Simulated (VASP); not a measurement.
# Al15ZnN15 (a cell with a defect): single point with PBE

System: Al15ZnN15 (a cell with a defect).

```xyz
31
Lattice="6.2595 0.0000 0.0000 -3.1298 5.4209 0.0000 0.0000 0.0000 10.0348" Properties=species:S:1:pos:R:3 pbc="T T T"
Al    1.5306    0.9185    2.3112
Al    1.5737    0.8935    7.5501
Al   -0.0162    1.8115    9.9483
Al   -0.0032    3.6199    2.4831
Al   -1.5526    4.4706    5.0321
Al    0.0113    3.6073    7.5288
Al   -1.5666    4.5059   10.0129
Al    4.6837    0.8961    2.4832
Al    3.1723    1.8125    5.0321
Al    4.7018    0.8897    7.5288
Al    3.1347    1.8070   10.0129
Al    3.1155    3.6174    2.4931
Al    1.5500    4.5212    4.9999
Al    3.1280    3.6100    7.5039
Al    1.5632    4.5136   10.0229
Zn    0.1289    1.7278    5.0152
N    -0.0292    1.8190    1.8664
N     1.5789    0.8906    9.4997
N     0.0148    1.7936    7.1683
N     0.0031    3.6922    4.3842
N    -1.5850    4.5238    1.9198
N    -0.0064    3.6304    9.4682
N    -1.5562    4.5159    6.9461
N     4.6245    0.8546    4.3842
N     3.1100    1.8139    1.9198
N     4.6731    0.8936    9.4681
N     3.1312    1.7928    6.9462
N     3.1243    3.6122    4.4399
N     1.5696    4.5099    1.9103
N     3.1359    3.6055    9.4396
N     1.5668    4.5115    6.9403
```

- Program: VASP 6.6.1
- Task: single point
- Functional: PBE
- Potentials or basis: VASP PAW PBE potentials, release 64 (Al, Zn, N)
- Cutoff: 520 eV
- k mesh: 1 × 1 × 1
- Occupations: fermi-dirac, width 0.01 eV
- Spin: no spin polarisation
- Dipole correction: no
- Further INCAR settings: LREAL = Auto; ALGO = Normal; EDIFF = 1e-06; NBANDS = 87

```yaml
Pressure: 1.4 GPa
Largest_force: 0.036 eV/Å
Band_gap_on_the_k_mesh: 3.67 eV
```

Forces in eV/Å, atoms in the order of the input:
```
Al  -0.001 -0.002 -0.013
Al  -0.002  0.001  0.006
Al   0.002 -0.002  0.004
Al  -0.001 -0.002  0.001
Al  -0.015 -0.008 -0.002
Al   0.002 -0.011 -0.012
Al   0.002 -0.002  0.005
Al   0.002  0.001 -0.001
Al   0.000  0.017  0.001
Al   0.011  0.006 -0.011
Al   0.001 -0.001  0.007
Al  -0.003  0.001 -0.005
Al   0.001  0.000 -0.009
Al  -0.004  0.005 -0.010
Al  -0.003  0.000  0.008
Zn   0.013 -0.007  0.019
N   -0.010  0.006  0.006
N   -0.002  0.000 -0.007
N    0.003 -0.002  0.035
N    0.019  0.026 -0.015
N    0.000 -0.006 -0.004
N    0.004  0.002 -0.003
N    0.005  0.006  0.011
N   -0.013 -0.030 -0.015
N    0.005  0.004 -0.003
N    0.001 -0.005 -0.003
N   -0.002 -0.007  0.010
N   -0.008  0.005 -0.005
N   -0.002  0.001 -0.003
N   -0.004  0.003 -0.002
N   -0.001  0.001  0.009
```

Stress tensor (GPa, compression positive):
```
 4.56  0.67  0.58
 0.67  5.33 -0.33
 0.58 -0.33 -5.75
```

Levels at points of the mesh, in eV from the valence-band top:
```tsv
k point	band 63	band 64	band 65	band 66	band 67	band 68	band 69	band 70
(0.00, 0.00, 0.00)	-0.49	-0.40	-0.09	0.00	3.67	4.20	4.86	4.87
```

It took 68 s on 1 thread of AMD EPYC 7R43 64-Core Processor (Zen 3) (shared host), peak memory 0.38 GiB.

Caveat: the k points lie up to 1.16 Å⁻¹ apart, too coarse for converged energies, forces and pressures.
